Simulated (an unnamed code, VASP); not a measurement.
**Two plane-wave programs on Fe**

INCAR

```
SYSTEM = Fe
PREC = Accurate
ENCUT = 690
EDIFF = 1E-6
ISMEAR = -1
SIGMA = 0.1
LREAL = .False.
LASPH = .True.
NELM = 200
ALGO = Normal
ISIF = 2
LWAVE = .False.
LCHARG = .False.
ISPIN = 2
MAGMOM = 4
LORBIT = 11
LMAXMIX = 4
GGA = PE
NBANDS = 18
GGA_COMPAT = .False.
```

Contents of KPOINTS:

```
Automatic mesh
0
Gamma
  14 14 14
  0 0 0
```

Contents of POSCAR:

```
Fe
1.0
    0.0000000000      1.7720000000      1.7720000000
    1.7720000000      0.0000000000      1.7720000000
    1.7720000000      1.7720000000      0.0000000000
Fe
1
Direct
    0.0000000000      0.0000000000      0.0000000000
```

Input for the unnamed code:

```yaml
crystal:
  lattice:
    - [0.0, 1.772, 1.772]
    - [1.772, 0.0, 1.772]
    - [1.772, 1.772, 0.0]
  atoms:
    - { symbol: Fe, position: [0.0, 0.0, 0.0], spin: 4.0 }
magnetization:
  spin_polarized: true
hamiltonian:
  xc: pbe
  pseudopotentials: { kind: paw }
basis:
  ecutwfc: 420
kpoints:
  mp_grid: { grid: [14, 14, 14] }
scf:
  occupations: { method: fermi_dirac, width: 0.1 }
  lower_state_search: "off"
  algorithm: density_mixing
  max_iter: 60
  mixing: { algorithm: anderson, ndim: 12, beta: 1.0, preconditioner: none }
output:
  forces: true
  stress: true
```

Alike in both runs: task single point; functional PBE; k mesh 14 × 14 × 14; occupations fermi-dirac, width 0.1 eV; collinear spin.

|  | VASP | unnamed code |
| --- | --- | --- |
| version | VASP 6.6.1 | unnamed code |
| potentials or method | VASP PAW PBE potentials, release 64 (Fe_sv) | PAW, plane waves, scalar-relativistic |
| plane-wave cutoff (eV) | 690 | 420 |
| valence electrons in the cell | 16 | 16 |

```csv
,VASP,unnamed code,unnamed code less VASP
pressure (GPa),-10.3,-9.2,+1.16
net moment per atom (μB),1.25,1.24,-0.008
size of the moment on the site where the two differ most (μB),1.25,1.26,+0.018
```

Site moments also hang on the region over which each program counts them. The unnamed code's warnings: magnetization residual over threshold, stability check not made.

Run times:

- unnamed code: 6 s of wall time on 2 threads of an Arm Neoverse V1, started by `dft run input.yaml --threads 2 --pin off --max-ram 5120MiB --backend cpu --events-out ev --progress --plain --runs-dir out`.

Each time is that of a single run on a host shared with other jobs, which can slow it. A time includes anything else that the run computed. The unnamed code was a development build.
